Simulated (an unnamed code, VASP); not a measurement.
# MoS2: VASP beside the unnamed code

File INCAR:

```
ALGO = Normal
DIPOL = 0.5 0.5 0.378
EDIFF = 1E-6
ENCUT = 400
GGA = PS
GGA_COMPAT = False
IDIPOL = 3
ISIF = 2
ISMEAR = 0
IVDW = 13
LASPH = True
LCHARG = False
LDIPOL = True
LREAL = False
LWAVE = False
NBANDS = 20
NELM = 120
NELMDL = -8
PREC = Accurate
SIGMA = 0.04
```

File KPOINTS:

```
k-points
0
Gamma
  12 12 1
```

Contents of POSCAR:

```
MoS2
1.0
    3.1552996899      0.0000000000      0.0000000000
   -1.5776498450      2.7325696880      0.0000000000
    0.0000000000      0.0000000000     24.5200000000
S Mo
2 1
Direct
    0.6666666667      0.3333333333      0.3147939033
    0.6666666667      0.3333333333      0.4412313584
    0.3333333333      0.6666666667      0.3780005833
```

Input for the unnamed code:

```yaml
crystal:
  lattice:
    - [3.1552996899, 0.0, 0.0]
    - [-1.577649845, 2.732569688, 0.0]
    - [0.0, 0.0, 24.52]
  atoms:
    - { symbol: S, position: [0.6666666667, 0.3333333333, 0.3147939033] }
    - { symbol: Mo, position: [0.3333333333, 0.6666666667, 0.3780005833] }
    - { symbol: S, position: [0.6666666667, 0.3333333333, 0.4412313584] }
basis:
  ecutwfc: 420
kpoints:
  mp_grid: { grid: [12, 12, 1] }
hamiltonian:
  xc: pbesol
  dispersion: d4
  pseudopotentials: { kind: paw, paw: { folder: soft_1 } }
scf:
  occupations: { method: gaussian, width: 0.04 }
  n_extra_bands: 7
  max_iter: 160
output:
  forces: true
  eigenvalues: true
  write_density: true
  write_potential: true
  elf: true
  volumetric_format: npy
efield:
  axis: 3
  dipole_correction: true
```

Alike in both runs: task single point; functional PBEsol; dispersion D4; k mesh 12 × 12 × 1; occupations gaussian, width 0.04 eV; no spin polarisation.

```csv
,VASP,unnamed code
version,VASP 6.6.1,unnamed code
potentials or method,"VASP PAW PBE potentials, release 64 (S, Mo_sv), cutoff 400 eV","scalar-relativistic, plane waves, PAW"
valence electrons in the cell,26,26
```

The unnamed code gave:

```
gap on the k mesh at the Fermi level (eV) : 1.74
least direct gap on the mesh (eV)         : 1.74
rms of the force components (eV/Å)        : 0.008
```

Problem. Estimate VASP's values.

Solution. gap on the k mesh at the Fermi level (eV): 1.75; least direct gap on the mesh (eV): 1.75; rms of the force components (eV/Å): 0.008.

VASP's potentials were made for PBE, not for PBEsol, and the unnamed code warns of the same on its side.

How long it took:

|  | VASP | unnamed code |
| --- | --- | --- |
| wall time | not given | 3.6 s |
| run on | 1 core | 2 threads |
| processor | Intel Xeon 6975P-C | Intel Xeon 6975P-C (Granite Rapids) |
| launch command | `mpirun -np 1 vasp_std > vasp.out` | `dft run input.yaml --threads 2 --pin off --max-ram 5120MiB --backend cpu --events-out ev --progress --plain --runs-dir out` |

Each time is that of a single run on a shared host, so it is rough. A run may also have computed things that aren't shown. The unnamed code was a development build.
